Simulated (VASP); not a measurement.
Input of a VASP 6.6.1 run:

File INCAR:

```
SYSTEM = ScCu
  PREC = Accurate
  ENCUT = 520
  EDIFF = 1E-8
  ISMEAR = -1
  SIGMA = 0.05
  LREAL = .False.
  LASPH = .True.
  NELM = 120
  ALGO = Normal
  ISIF = 2
  LWAVE = .False.
  LCHARG = .False.
  GGA = CA
  LEFG = .True.
  NBANDS = 18
  GGA_COMPAT = .False.
```

The input KPOINTS:

```
regular mesh
0
Gamma
  11 11 11
  0 0 0
```

POSCAR

```
ScCu
1.0
    3.2560000000      0.0000000000      0.0000000000
    0.0000000000      3.2560000000      0.0000000000
    0.0000000000      0.0000000000      3.2234400000
Sc Cu
1 1
Direct
    0.5000000000      0.5000000000      0.5000000000
    0.0000000000      0.0000000000      0.0000000000
```

Potentials or basis: VASP PAW LDA potentials, release 64 (Sc_sv, Cu).

The run is started by

```bash
$ cat potpaw_LDA.64/Sc_sv/POTCAR potpaw_LDA.64/Cu/POTCAR > POTCAR
$ mpirun -np 1 vasp_std > vasp.out
```

Problem. Estimate the pressure.

Solution. -6.4 GPa.

Problem. Estimate the band gap on the k mesh.

Solution. Zero (bands 11 and 12 overlap by 1.83 eV).

Electric field gradients, principal values (V/Å²):
| atom | least | middle | greatest (by size) |
| --- | --- | --- | --- |
| 1 Sc | -0.774 | -0.774 | 1.548 |
| 2 Cu | -0.274 | -0.274 | 0.548 |

Caveat: the cell differs from its parent crystal (zz strain of -1 %); the cell stands under tension; without QUAD_EFG the Cq values of the log hold for a quadrupole moment of 1 mb, not for the nuclei.

The VASP run behind this (2 atoms in its input) took 43 s of wall time on one MPI rank of Intel Xeon 8481C. The host was shared, so the time is rough.
